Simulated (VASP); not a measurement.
CsHSO3, 6 atoms in the cell. Symmetry: R3m, No. 160, trigonal system. Conventional cell: a = 6.415 Å, b = 6.415 Å, c = 8.459 Å, α = 90.00°, β = 90.00°, γ = 120.00°. Within 4.4 Å of Cs (site symmetry 3m) lie 12 O at 3.24 to 3.64 Å and 7 H at 3.37 to 4.34 Å and 7 S at 3.75 to 4.16 Å. Within 1.8 Å of H (site symmetry 3m) lie 1 S at 1.34 Å. Within 1.8 Å of S (site symmetry 3m) lie 1 H at 1.34 Å and 3 O at 1.45 Å. Within 1.9 Å of O (site symmetry m) lie 1 S at 1.45 Å. 

```yaml
Program: VASP 6.6.1
Task: single point
Functional: LDA
Potentials_or_basis: VASP PAW LDA potentials, release 64 (Cs_sv, H, S, O)
Cutoff: 600 eV
k_mesh: 4 × 4 × 4
Occupations: gaussian, width 0.01 eV
Spin: no spin polarisation
Dipole_correction: no
Further_INCAR_settings: ALGO = Normal; EDIFF = 1e-06; NBANDS = 26
```

Potentials or basis: VASP PAW LDA potentials, release 64 (Cs_sv, H, S, O).

Command:

```bash
$ cat potpaw_LDA.64/Cs_sv/POTCAR potpaw_LDA.64/H/POTCAR potpaw_LDA.64/S/POTCAR potpaw_LDA.64/O/POTCAR > POTCAR
$ mpirun -np 1 vasp_std > vasp.out
```

Hardware: 1 thread of Intel Xeon 8481C, on a shared host.

**Question.** Estimate the wall time of this run.

**Answer.** Run time: 37 s on 1 thread of Intel Xeon 8481C, with other jobs on the host, peak memory 0.22 GiB. Counts: scf iterations 13, k points 13.
